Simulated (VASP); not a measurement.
## SiO2: single point with HSE06

The system is SiO2.

```
Si O
1.0
     4.05963    0.00000    0.00000
     0.00000    4.05963    0.00000
     0.00000    0.00000    2.58877
Si O
2 4
Direct
  0.00000 0.00000 0.00000
  0.50000 0.50000 0.50000
  0.30328 0.30328 0.00000
  0.19672 0.80328 0.50000
  0.80328 0.19672 0.50000
  0.69672 0.69672 0.00000
```

This cell differs from its parent crystal: strain -3.0%.

```yaml
Program: VASP 6.6.1
Task: single point
Functional: HSE06
Potentials_or_basis: VASP PAW PBE potentials, release 64 (Si, O)
Cutoff: 520 eV
k_mesh: 4 × 4 × 6
Occupations: gaussian, width 0.01 eV
Spin: no spin polarisation
```

| Property | Result |
| --- | --- |
| Pressure | 33.2 GPa |
| Largest force | 0.027 eV/Å |
| Band gap on the k mesh | 9.11 eV |

Forces in eV/Å, atoms in the order of the input:
```
Si   0.000  0.000  0.000
Si   0.000  0.000  0.000
O    0.019  0.019  0.000
O   -0.019  0.019  0.000
O    0.019 -0.019  0.000
O   -0.019 -0.019  0.000
```

Stress tensor (GPa, compression positive):
```
30.35  0.00  0.00
 0.00 30.35  0.00
 0.00  0.00 38.81
```

Levels at points of the mesh, in eV from the valence-band top:
```csv
k point,band 13,band 14,band 15,band 16,band 17,band 18,band 19,band 20
"(0.00, 0.00, 0.00)",-2.41,-0.94,-0.94,0.00,9.11,9.35,11.33,11.33
"(0.50, 0.00, 0.00)",-2.78,-2.78,-1.17,-1.17,11.09,11.09,11.99,11.99
"(0.50, 0.50, 0.00)",-3.09,-3.09,-2.79,-2.79,10.77,10.77,13.20,13.20
"(0.00, 0.00, 0.50)",-3.78,-3.78,-3.17,-3.17,12.58,12.58,15.89,15.89
"(0.50, 0.00, 0.50)",-2.54,-2.54,-2.12,-2.12,11.76,11.76,13.07,13.07
"(0.50, 0.50, 0.50)",-1.92,-1.92,-1.92,-1.92,10.26,10.26,13.94,13.94
```

Wall time 16 min on 4 MPI ranks on Oxide Virtual Turin-like Processor, on a shared host, peak memory 0.24 GiB a rank.

Caveat: the cell differs from its parent crystal (strain -3.0%); the stress differs along the axes, from 30 to 39 GPa; the structure was generated, so it needn't be the stable form of SiO2; the PAW data sets were made with another functional, which shifts forces and pressure a little.
